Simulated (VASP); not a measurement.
Set up this calculation in VASP 6.6.1, as the native input.

```yaml
Task: single point
Functional: r2SCAN
Potentials_or_basis: VASP PAW PBE potentials, release 64 (Sn_d, O)
Cutoff: 660 eV
k_mesh: 7 × 7 × 7
Occupations: fermi-dirac, width 0.02 eV
Spin: no spin polarisation
Dipole_correction: no
Further_INCAR_settings: ALGO = Normal; EDIFF = 1e-06; NBANDS = 24
```

Crystal: SnO3.

```xyz
4
Lattice="0.0000 2.6427 2.6427 2.6427 0.0000 2.6427 2.6427 2.6427 0.0000" Properties=species:S:1:pos:R:3 pbc="T T T"
Sn    0.0000    0.0000    0.0000
O     2.6427    2.6427    2.6427
O     1.3214    1.3214    1.3214
O     3.9641    3.9641    3.9641
```

These files were run (other wordings do the same):

POSCAR

```
SnO3
1.0
    0.0000000000      2.6427388766      2.6427388766
    2.6427388766      0.0000000000      2.6427388766
    2.6427388766      2.6427388766      0.0000000000
Sn O
1 3
Direct
    0.0000000000      0.0000000000      0.0000000000
    0.5000000000      0.5000000000      0.5000000000
    0.2500000000      0.2500000000      0.2500000000
    0.7500000000      0.7500000000      0.7500000000
```

INCAR.step1

```
SYSTEM = SnO3
PREC = Accurate ; ENCUT = 660
ISMEAR = -1 ; SIGMA = 0.02
LREAL = .FALSE. ; LASPH = .TRUE.
NELM = 120 ; NBANDS = 24
GGA = PE ; ALGO = Normal
EDIFF = 1E-5 ; LWAVE = .TRUE.
LCHARG = .FALSE. ; GGA_COMPAT = .FALSE.
```

INCAR.step2

```
SYSTEM = SnO3
PREC = Accurate ; ENCUT = 660
EDIFF = 1E-6 ; ISMEAR = -1
SIGMA = 0.02 ; LREAL = .FALSE.
LASPH = .TRUE. ; NELM = 120
ALGO = Normal ; ISIF = 2
LWAVE = .FALSE. ; LCHARG = .TRUE.
METAGGA = R2SCAN ; LMIXTAU = .TRUE.
LELF = .TRUE. ; LVHAR = .TRUE.
NBANDS = 24 ; ISTART = 1
GGA_COMPAT = .FALSE.
```

KPOINTS

```
Automatic mesh
0
G
  7 7 7
  0 0 0
```

Potentials or basis: VASP PAW PBE potentials, release 64 (Sn_d, O).

The run is started by

```bash
$ cat potpaw_PBE.64/Sn_d/POTCAR potpaw_PBE.64/O/POTCAR > POTCAR
$ cp INCAR.step1 INCAR
$ mpirun -np 1 vasp_std > vasp.out
$ cp INCAR.step2 INCAR
$ mpirun -np 1 vasp_std > vasp.out
```

It gave:

The pressure is 3.8 GPa. The band gap on the k mesh is zero (bands 16 and 17 overlap by 1.55 eV).

Caveat: the cell stands under pressure; the PAW data sets were made with another functional, which shifts forces and pressure a little; spin-orbit coupling is left out, which moves the levels of the heavy elements.

It took 2.5 min on 1 thread of AMD EPYC (Zen 3), on a shared host, peak memory 0.17 GiB.
